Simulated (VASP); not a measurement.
**Sn4H: single point with PBE**

Crystal: Sn4H.

```
CELL_PARAMETERS angstrom
4.58254 0.00000 0.00000
0.00000 4.58254 0.00000
0.00000 0.00000 5.50915
ATOMIC_POSITIONS crystal
Sn 0.50000 0.50000 0.50000
Sn 0.00000 0.50000 0.00000
Sn 0.50000 0.00000 0.00000
Sn 0.00000 0.00000 0.50000
H 0.50000 0.50000 0.00000
```

The cell was generated, and may not be a known phase.

| Quantity | Value |
| --- | --- |
| Program | VASP 6.6.1 |
| Task | single point |
| Functional | PBE |
| Potentials or basis | VASP PAW PBE potentials, release 64 (Sn_d, H) |
| Cutoff | 500 eV |
| k mesh | 4 × 4 × 3 |
| Occupations | gaussian, width 0.2 eV |
| Spin | no spin polarisation |
| Dipole correction | no |
| Further INCAR settings | ALGO = Normal; EDIFF = 1e-06; NBANDS = 36 |

| Item | Value |
| --- | --- |
| Pressure | 0.3 GPa |
| Band gap on the k mesh | zero (an odd number of electrons rules out a gap without spin polarisation) |

Stress tensor (GPa, compression positive):
```
 0.54  0.00  0.00
 0.00  0.54  0.00
 0.00  0.00 -0.04
```

Levels at points of the mesh, in eV from the Fermi level:
```tsv
k point	band 24	band 25	band 26	band 27	band 28	band 29	band 30	band 31	band 32	band 33
(0.00, 0.00, 0.00)	-4.22	-4.08	-2.95	-2.95	-0.51	0.63	0.63	1.94	2.13	3.47
(0.50, 0.00, 0.00)	-5.36	-2.49	-2.32	-2.15	-1.00	-0.75	0.12	2.47	2.64	2.93
(0.50, 0.50, 0.00)	-7.11	-4.59	-2.05	-2.05	-2.05	-0.56	-0.29	-0.29	-0.25	5.49
```

It took 60 s on 1 thread of Intel Xeon 8481C, with other jobs on the host, peak memory 0.22 GiB.

Caveat: the k points lie up to 0.38 Å⁻¹ apart, too coarse for converged energies and pressures of a metal; spin-orbit coupling is left out, which moves the levels of the heavy elements.
